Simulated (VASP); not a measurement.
# MgO (P6_3mc) in VASP: settings compared

Aim: see how the results for MgO move with the level of theory and the settings. Levels: LDA, PBE. Tasks: relaxation of cell and atoms.

Program: VASP 6.6.1. These are calculated values, not measurements. Logs are shortened: lines on timing, memory, paths and dates and some standing lists are left out, and cuts for length are marked.

### 1 The cell of the first run

It takes space group P6_3mc (No. 186, hexagonal). Conventional cell: a = 3.314 Å, b = 3.314 Å, c = 5.124 Å, α = 90.00°, β = 90.00°, γ = 120.00°. Mg (site symmetry 3m) has 4 O at 1.99 to 2.01 Å within 2.6 Å. O (site symmetry 3m) has 4 Mg at 1.99 to 2.01 Å within 2.6 Å.

### 2 Relaxation of cell and atoms, LDA

File INCAR:

```
PREC = Accurate ; ENCUT = 600
EDIFF = 1E-7 ; ISMEAR = -1
SIGMA = 0.02 ; LREAL = F
LASPH = T ; NELM = 100
ALGO = Normal ; ISIF = 3
LWAVE = F ; LCHARG = F
GGA = CA ; IBRION = 2
NSW = 80 ; EDIFFG = -0.005
```

File KPOINTS:

```
regular mesh
0
Gamma
  12 12 4
```

File POSCAR:

```
MgO
1.0
    3.3138559196      0.0000000000      0.0000000000
   -1.6569279599      2.8698834109      0.0000000000
    0.0000000000      0.0000000000      5.1241531402
Mg O
2 2
Direct
    0.3333333333      0.6666666667     -0.0083264846
    0.6666666667      0.3333333333      0.4916735154
    0.3333333333      0.6666666667      0.3833264846
    0.6666666667      0.3333333333      0.8833264846
```

Potentials or basis: VASP PAW LDA potentials, release 64 (Mg, O).

Command:

```
cat potpaw_LDA.64/Mg/POTCAR potpaw_LDA.64/O/POTCAR > POTCAR
mpirun -np 1 vasp_std > vasp.out
```

OUTCAR:

```text
PREC = Accurate
   ENCUT = 600
   EDIFF = 1E-7
   ISMEAR = -1
   LREAL = F
   LASPH = T
   NELM = 100
   ISIF = 3
   GGA = CA
   IBRION = 2
   NSW = 80
   EDIFFG = -0.005

 ion  position               nearest neighbor table
   1  0.333  0.667  0.992-   4 1.99   4 1.99   4 1.99   3 2.01   2 3.20   2 3.20   2 3.20   2 3.20
                             2 3.20   2 3.20
   2  0.667  0.333  0.492-   3 1.99   3 1.99   3 1.99   4 2.01   1 3.20   1 3.20   1 3.20   1 3.20
                             1 3.20   1 3.20
   3  0.333  0.667  0.383-   2 1.99   2 1.99   2 1.99   1 2.01
   4  0.667  0.333  0.883-   1 1.99   1 1.99   1 1.99   2 2.01

  LATTYP: Found a hexagonal cell.
 ALAT       =     3.3138559196
 C/A-ratio  =     1.5462812097

  Lattice vectors:

 A1 = (   3.3138559196,   0.0000000000,   0.0000000000)
 A2 = (  -1.6569279599,   2.8698834109,   0.0000000000)
 A3 = (   0.0000000000,   0.0000000000,   5.1241531402)

Analysis of symmetry for initial positions (statically):
=====================================================================
 Subroutine PRICEL returns:
 Original cell was already a primitive cell.

 Routine SETGRP: Setting up the symmetry group for a
 hexagonal supercell.

 Subroutine GETGRP returns: Found 12 space group operations
 (whereof  6 operations were pure point group operations)
 out of a pool of 24 trial point group operations.

The static configuration has the point symmetry C_3v.
 The point group associated with its full space group is C_6v.

Analysis of symmetry for dynamics (positions and initial velocities):
=====================================================================
 Subroutine PRICEL returns:
 Original cell was already a primitive cell.

 Routine SETGRP: Setting up the symmetry group for a
 hexagonal supercell.

 Subroutine GETGRP returns: Found 12 space group operations
 (whereof  6 operations were pure point group operations)
 out of a pool of 24 trial point group operations.

The dynamic configuration has the point symmetry C_3v.
 The point group associated with its full space group is C_6v.

 Subroutine INISYM returns: Found 12 space group operations
 (whereof  6 operations are pure point group operations),
 and found     1 'primitive' translations

----------------------------------------------------------------------------------------

                                     Primitive cell

  volume of cell :      48.7326

  direct lattice vectors                    reciprocal lattice vectors
     3.313855920  0.000000000  0.000000000     0.301763270  0.174223105  0.000000000
    -1.656927960  2.869883411  0.000000000     0.000000000  0.348446211  0.000000000
     0.000000000  0.000000000  5.124153140     0.000000000  0.000000000  0.195154199

  length of vectors
     3.313855920  3.313855920  5.124153140     0.348446211  0.348446211  0.195154199

  position of ions in fractional coordinates (direct lattice)
     0.333333333  0.666666667  0.991673515
     0.666666667  0.333333333  0.491673515
     0.333333333  0.666666667  0.383326485
     0.666666667  0.333333333  0.883326485

  ion indices of the primitive-cell ions
   primitive index   ion index
                 1           1
                 2           2
                 3           3
                 4           4

----------------------------------------------------------------------------------------

 KPOINTS: regular mesh

Automatic generation of k-mesh.
 Grid dimensions read from file:
 generate k-points for:   12   12    4

 Generating k-lattice:

  Cartesian coordinates                     Fractional coordinates (reciprocal lattice)
     0.025146939  0.014518592  0.000000000     0.083333333  0.000000000  0.000000000
     0.000000000  0.029037184  0.000000000     0.000000000  0.083333333  0.000000000
     0.000000000  0.000000000  0.048788550     0.000000000  0.000000000  0.250000000

  Length of vectors
     0.029037184  0.029037184  0.048788550

  Shift w.r.t. Gamma in fractional coordinates (k-lattice)
     0.000000000  0.000000000  0.000000000

 Subroutine IBZKPT returns following result:
 ===========================================

 Found     57 irreducible k-points:

 Following reciprocal coordinates:
            Coordinates               Weight
  0.000000  0.000000  0.000000      1.000000
  0.083333  0.000000  0.000000      6.000000
  0.166667  0.000000  0.000000      6.000000
  0.250000  0.000000  0.000000      6.000000
  0.333333  0.000000  0.000000      6.000000
  0.416667  0.000000  0.000000      6.000000
[... 16 lines left out ...]
  0.250000  0.000000  0.250000     12.000000
  0.333333  0.000000  0.250000     12.000000
 [... further k-points ...]
   k-points           NKPTS =     57   k-points in BZ     NKDIM =     57   number of bands    NBANDS=     12
   number of dos      NEDOS =    301   number of ions     NIONS =      4
   total plane-waves  NPLWV =  32928
   dimension x,y,z NGX =    28 NGY =   28 NGZ =   42
   dimension x,y,z NGXF=    56 NGYF=   56 NGZF=   84
   ions per type =               2   2
   NGX,Y,Z   is equivalent  to a cutoff of  14.05, 14.05, 13.63 a.u.
   NGXF,Y,Z  is equivalent  to a cutoff of  28.09, 28.09, 27.25 a.u.
 SYSTEM =  unknown system
   PREC   = accura    normal or accurate (medium, high low for compatibility)
   ISTART =      0    job   : 0-new  1-cont  2-samecut
   ICHARG =      2    charge: 1-file 2-atom 10-const
   ISPIN  =      1    spin polarized calculation?
   LNONCOLLINEAR =      F non collinear calculations
   LSORBIT =      F    spin-orbit coupling
   LASPH  =      T    aspherical Exc in radial PAW
   ENCUT  =  600.0 eV  44.10 Ry    6.64 a.u.   6.62  6.62 10.23*2*pi/ulx,y,z
   NELM   =    100;   NELMIN=  2; NELMDL= -5     # of ELM steps
   EDIFF  = 0.1E-06   stopping-criterion for ELM
   LREAL  =      F    real-space projection
   EDIFFG = -.5E-02   stopping-criterion for IOM
   NSW    =     80    number of steps for IOM
   IBRION =      2    ionic relax: 0-MD 1-quasi-New 2-CG
   NFREE  =      1    steps in history (QN), initial steepest desc. (CG)
   ISIF   =      3    stress and relaxation
   ISYM   =      2    0-nonsym 1-usesym 2-fastsym
   POTIM  = 0.5000    time-step for ionic-motion
   TEBEG  =    0.0;   TEEND  =   0.0 temperature during run
   PSTRESS=    0.0 pullay stress
   NELECT =      16.0000    total number of electrons
   NUPDOWN=      -1.0000    fix difference up-down
   EMIN   =  10.00;   EMAX   =-10.00  energy-range for DOS
   EFERMI =   0.00;   METHOD = LEGACY
   ISMEAR =    -1;   SIGMA  =   0.02  broadening in eV -4-tet -1-fermi 0-gaus
   EFERMI_NEDOS =   21; number of points for ismear=-14 and -15
   IALGO  =     38    algorithm
   IMIX   =      4    mixing-type and parameters
     AMIX     =   0.40;   BMIX     =  1.00
     AMIX_MAG =   1.60;   BMIX_MAG =  1.00
  volume/ion in A,a.u.               =      12.18        82.22
  Fermi-wavevector in a.u.,A,eV,Ry     =   1.129384  2.134226 17.354332  1.275507
  Thomas-Fermi vector in A             =   2.266077
   LORBIT       =      0    0 simple, 1 ext, 2 COOP (PROOUT), +10 PAW based schemes
   GGA     = CA    functional components
   LHFCALC =     F    Hartree Fock is set to
   AEXX    =    0.0000 exact exchange contribution
   IVDW    =     0    specifies the selected vdW correction
   LEPSILON=     F    determine dielectric tensor
   LRPA    =     F    only Hartree local field effects (RPA)
 conjugate gradient relaxation of ions
 non-spin polarized calculation
  energy-cutoff  :      600.00
  volume of cell :       48.73
 maximum number of plane-waves:      1655
 NGX is ok and might be reduce to    28

--------------------------------------- Ionic step        1  -------------------------------------------

 number of electron      15.9999997 magnetization

 Free energy of the ion-electron system (eV)
  ---------------------------------------------------
  ext. energy  EPLUGINS =         0.00000000
  ---------------------------------------------------
  free energy    TOTEN  =       -26.17788434 eV

  energy without entropy =      -26.17788434  energy(sigma->0) =      -26.17788434

------------------------ aborting loop because EDIFF is reached ----------------------------------------

  FORCE on cell =-STRESS in cart. coord.  units (eV):
  Direction    XX          YY          ZZ          XY          YZ          ZX
  --------------------------------------------------------------------------------------
  -------------------------------------------------------------------------------------
  Total       -2.6109353     -2.6109353     -2.4861417      0.0000000      0.0000000      0.0000000
  in kB      -85.8394071    -85.8394071    -81.7365845      0.0000000      0.0000000      0.0000000
  external PRESSURE =     -84.4717995 kB  Pullay stress =       0.0000000 kB
[... 95 lines left out ...]
  FREE ENERGIE OF THE ION-ELECTRON SYSTEM (eV)
  ---------------------------------------------------
  free  energy   TOTEN  =       -26.2719494140 eV

  energy  without entropy=      -26.2719494140  energy(sigma->0) =      -26.27194941

[... ionic steps 4 to 33 ...]

--------------------------------------- Ionic step       34  -------------------------------------------

 number of electron      16.0000001 magnetization

------------------------ aborting loop because EDIFF is reached ----------------------------------------

  FORCE on cell =-STRESS in cart. coord.  units (eV):
  Direction    XX          YY          ZZ          XY          YZ          ZX
  --------------------------------------------------------------------------------------
  -------------------------------------------------------------------------------------
  Total        0.0199283      0.0199283      0.0348188     -0.0000000      0.0000000      0.0000000
  in kB        0.7584799      0.7584799      1.3252195     -0.0000000      0.0000000      0.0000000
  external PRESSURE =       0.9473931 kB  Pullay stress =       0.0000000 kB
[... 61 lines left out ...]
  energy  without entropy=      -26.5455542142  energy(sigma->0) =      -26.54555421

--------------------------------------- Ionic step       36  -------------------------------------------

 number of electron      16.0000002 magnetization

 Free energy of the ion-electron system (eV)
  ---------------------------------------------------
  ext. energy  EPLUGINS =         0.00000000
  ---------------------------------------------------
  free energy    TOTEN  =       -26.54558199 eV

  energy without entropy =      -26.54558199  energy(sigma->0) =      -26.54558199

 E-fermi :   2.4234     XC(G=0): -10.7989

 val. band max:        1.9781434860   @ k =   0.0000   0.0000   0.0000
 cond. band min:       5.5349144690   @ k =   0.0000   0.0000   0.0000
 fundamental gap:      3.5567709830
 Fermi energy:         2.4233794613

 k-point     1 :       0.0000    0.0000    0.0000
  band No.  band energies     occupation
      1     -14.8848      2.00000
      2     -13.2968      2.00000
      3      -1.8981      2.00000
      4       0.1321      2.00000
      5       0.1321      2.00000
      6       1.1011      2.00000
      7       1.1011      2.00000
      8       1.9781      2.00000
      9       5.5349      0.00000
     10      11.5621      0.00000
     11      14.3637      0.00000
     12      14.5488      0.00000
[... 331 lines left out ...]
 k-point    24 :       0.3333    0.0000    0.2500
  band No.  band energies     occupation
      1     -14.2028      2.00000
      2     -13.5425      2.00000
      3      -1.8921      2.00000
      4      -1.0522      2.00000
      5      -0.1663      2.00000
      6       0.1250      2.00000
      7       1.0580      2.00000
      8       1.4171      2.00000
      9       8.4051      0.00000
     10      10.5542      0.00000
     11      12.9230      0.00000
     12      14.6356      0.00000

 [... further k-points ...]

------------------------ aborting loop because EDIFF is reached ----------------------------------------

  FORCE on cell =-STRESS in cart. coord.  units (eV):
  Direction    XX          YY          ZZ          XY          YZ          ZX
  --------------------------------------------------------------------------------------
  -------------------------------------------------------------------------------------
  Total        0.0141264      0.0141264     -0.0196094     -0.0000000      0.0000000      0.0000000
  in kB        0.5374023      0.5374023     -0.7459888     -0.0000000      0.0000000      0.0000000
  external PRESSURE =       0.1096053 kB  Pullay stress =       0.0000000 kB
[... 19 lines left out ...]
  FREE ENERGIE OF THE ION-ELECTRON SYSTEM (eV)
  ---------------------------------------------------
  free  energy   TOTEN  =       -26.5455819865 eV

  energy  without entropy=      -26.5455819865  energy(sigma->0) =      -26.54558199

 reached required accuracy - stopping structural energy minimisation
```

Run time: 9.2 min. Hardware: 1 thread of Intel Xeon Platinum 8375C at 2.90GHz (Ice Lake), shared host; peak memory 0.19 GiB.

What came out:

```yaml
Free_energy: -26.5456 eV
Relaxed_volume: 10.53 Å³/atom
Relaxed_cell: a = 3.433 Å, b = 3.433 Å, c = 4.126 Å, α = 90.00°, β = 90.00°, γ = 120.00°
Space_group_after_relaxing_to_0.1_Å: P6_3/mmc (No. 194)
Pressure_after_relaxing: 0.0 GPa
Band_gap_on_the_k_mesh: 3.56 eV
```

Final structure:
```yaml
crystal:
  lattice:
    - [3.43306, 0.00000, 0.00000]
    - [-1.71653, 2.97312, 0.00000]
    - [0.00000, 0.00000, 4.12619]
  atoms:
    - { symbol: Mg, position: [0.33333, 0.66667, 0.93749] }
    - { symbol: Mg, position: [0.66667, 0.33333, 0.43749] }
    - { symbol: O, position: [0.33333, 0.66667, 0.43751] }
    - { symbol: O, position: [0.66667, 0.33333, 0.93751] }
```

Caveat: the structure was generated, so it needn't be the stable form of MgO; a cell axis changed by over 15 % at a fixed basis, so the end point is rough. A k mesh can miss the band edges.

### 3 Relaxation of cell and atoms, PBE

This run uses another cell than the first one, of 10.20 Å³/atom.

File INCAR:

```
SYSTEM = MgO
ALGO     = Normal         ! electronic algorithm
EDIFF    = 1E-7           ! SCF threshold, eV
EDIFFG   = -0.005         ! ionic threshold
ENCUT    = 600            ! plane-wave cutoff, eV
GGA      = PE             ! functional
IBRION   = 2              ! ionic algorithm
ISIF     = 3              ! what is computed and relaxed
ISMEAR   = -1             ! smearing method
LASPH    = .True.         ! aspherical terms in the spheres
LCHARG   = .False.        ! write CHGCAR
LREAL    = .False.        ! projectors in reciprocal space
LWAVE    = .False.        ! write WAVECAR
NELM     = 60             ! most SCF steps
NSW      = 80             ! ionic steps
PREC     = Accurate       ! precision mode
SIGMA    = 0.02           ! smearing width, eV
```

File KPOINTS:

```
k-points
0
Gamma
  12 12 6
  0 0 0
```

File POSCAR:

```
MgO
1.0
    3.0672510559      0.0000000000      0.0000000000
   -1.5336255280      2.6563173342      0.0000000000
    0.0000000000      0.0000000000      5.0088209743
Mg O
2 2
Direct
    0.3333333333      0.6666666667      0.0000000000
    0.6666666667      0.3333333333      0.5000000000
    0.3333333333      0.6666666667      0.3750000000
    0.6666666667      0.3333333333      0.8750000000
```

Potentials or basis: VASP PAW PBE potentials, release 64 (Mg, O).

Command:

```
cat potpaw_PBE.64/Mg/POTCAR potpaw_PBE.64/O/POTCAR > POTCAR
mpirun -np 1 vasp_std > vasp.out
```

Wall time 4.3 min (1 thread of Intel Xeon Platinum 8375C at 2.90GHz (Ice Lake), shared host); peak memory 0.22 GiB.

Results (log left out):

| Quantity | Value |
| --- | --- |
| Free energy | -23.5290 eV |
| Relaxed volume | 12.14 Å³/atom |
| Relaxed cell | a = 3.312 Å, b = 3.312 Å, c = 5.110 Å, α = 90.00°, β = 90.00°, γ = 120.00° |
| Space group after relaxing (to 0.1 Å) | P6_3mc (No. 186) |
| Energy gained by relaxing | 166.0 meV/atom |
| Ionic steps | 14 |
| Pressure after relaxing | 0.0 GPa |
| Band gap on the k mesh | 3.41 eV |

Step by step:
```tsv
step	energy change (eV)	largest force (eV/Å)	pressure (GPa)	volume (Å³)
1	0.0000	0.1800	29.77	40.81
2	-0.5277	0.0995	-8.34	53.06
3	-0.6446	0.1308	0.01	48.76
4	-0.6445	0.1296	-0.39	48.93
5	-0.6512	0.1161	-0.39	48.90
6	-0.6617	0.0961	-0.42	48.81
7	-0.6624	0.0954	-0.44	48.78
8	-0.6628	0.0705	0.47	48.37
9	-0.6640	0.0049	0.03	48.56
10	-0.6640	0.0032	0.04	48.55
11	-0.6640	0.0003	0.01	48.56
12	-0.6641	0.0062	-0.08	48.58
13	-0.6641	0.0102	0.11	48.49
14	-0.6641	0.0001	-0.02	48.55
```

Final structure:
```
Mg O
1.0
     3.31209    0.00000    0.00000
    -1.65605    2.86836    0.00000
     0.00000    0.00000    5.10997
Mg O
2 2
Cartesian
  0.0000 1.9122 5.0657
  1.6560 0.9561 2.5107
  0.0000 1.9122 1.9605
  1.6560 0.9561 4.5155
```

Levels at points of the mesh, in eV from the valence-band top:
| k point | band 6 | band 7 | band 8 | band 9 | band 10 | band 11 |
| --- | --- | --- | --- | --- | --- | --- |
| (0.00, 0.00, 0.00) | -0.32 | -0.32 | 0.00 | 3.41 | 8.37 | 10.05 |
| (0.50, 0.00, 0.00) | -1.13 | -0.75 | -0.43 | 7.79 | 7.95 | 9.11 |
| (0.00, 0.00, 0.50) | -0.47 | -0.47 | -0.47 | 5.85 | 5.85 | 12.91 |
| (0.50, 0.00, 0.50) | -0.80 | -0.66 | -0.66 | 7.33 | 7.33 | 10.66 |

Caveat: the volume moved by over 15 % at a fixed basis, so the end points are rough; the structure was generated, so it needn't be the stable form of MgO.
